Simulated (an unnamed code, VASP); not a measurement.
# SiC in VASP and in the unnamed code

INCAR

```
SYSTEM = SiC
ALGO     = Normal         ! electronic algorithm
EDIFF    = 1E-7           ! SCF threshold, eV
ENCUT    = 520            ! plane-wave cutoff, eV
ISIF     = 2              ! what is computed and relaxed
ISMEAR   = 0              ! smearing method
LASPH    = .TRUE.         ! aspherical terms in the spheres
LCHARG   = .FALSE.        ! write CHGCAR
LREAL    = .FALSE.        ! projectors in reciprocal space
LWAVE    = .FALSE.        ! write WAVECAR
NBANDS   = 16             ! bands
NELM     = 80             ! most SCF steps
PREC     = Accurate       ! precision mode
SIGMA    = 0.05           ! smearing width, eV
```

The input KPOINTS:

```
k-points
0
G
  12 12 6
  0 0 0
```

The input POSCAR:

```
SiC
1.0
    3.0294870667      0.0000000000      0.0000000000
   -1.5147435334      2.6236127602      0.0000000000
    0.0000000000      0.0000000000      5.1049886560
Si C
2 2
Direct
    0.3333333333      0.6666666667      0.0046041256
    0.6666666667      0.3333333333      0.5046041256
    0.3333333333      0.6666666667      0.3803958744
    0.6666666667      0.3333333333      0.8803958744
```

Input for the unnamed code:

```yaml
crystal:
  lattice:
    - [3.0294870667, 0.0, 0.0]
    - [-1.5147435334, 2.6236127602, 0.0]
    - [0.0, 0.0, 5.104988656]
  atoms:
    - { symbol: Si, position: [0.3333333333, 0.6666666667, 0.0046041256] }
    - { symbol: Si, position: [0.6666666667, 0.3333333333, 0.5046041256] }
    - { symbol: C, position: [0.3333333333, 0.6666666667, 0.3803958744] }
    - { symbol: C, position: [0.6666666667, 0.3333333333, 0.8803958744] }
basis:
  ecutwfc: 520.0
kpoints:
  mp_grid: { grid: [12, 12, 6] }
hamiltonian:
  xc: lda
  pseudopotentials: { kind: paw, paw: { folder: soft_1 } }
scf:
  occupations: { method: gaussian, width: 0.05 }
output:
  forces: true
  stress: true
  eigenvalues: true
```

Alike in both runs: task single point; functional LDA; k mesh 12 × 12 × 6; occupations gaussian, width 0.05 eV; no spin polarisation.

|  | VASP | unnamed code |
| --- | --- | --- |
| version | VASP 6.6.1 | unnamed code |
| potentials or method | VASP PAW LDA potentials, release 64 (Si, C), cutoff 520 eV | scalar-relativistic, plane waves, PAW |
| valence electrons in the cell | 16 | 16 |

```csv
,VASP,unnamed code,unnamed code less VASP
gap on the k mesh at the Fermi level (eV),2.01,2.03,+0.017
least direct gap on the mesh (eV),4.15,4.16,+0.013
pressure (GPa),0.7,0.3,-0.41
"traceless stress, the component that is largest in VASP (GPa)",-10.00,-9.96,+0.043
rms of the force components (eV/Å),0.137,0.136,-0.0009
```

LDA's correlation is that of Perdew and Zunger in VASP and of Perdew and Wang (1992) in the unnamed code. Atom by atom the forces differ by 0.001 eV/Å (rms over components).

How long it took:

- unnamed code: 9 s of wall time on 1 thread of an Arm Neoverse N1, started by `dft run input.yaml --threads 1 --pin off --max-ram 2048MiB --backend cpu --events-out ev --progress --plain --runs-dir out`.

Each time is that of a single run on a host shared with other jobs, which can slow it. A run may also have computed things that aren't shown. The unnamed code was a development build. These times show the scale of the cost.
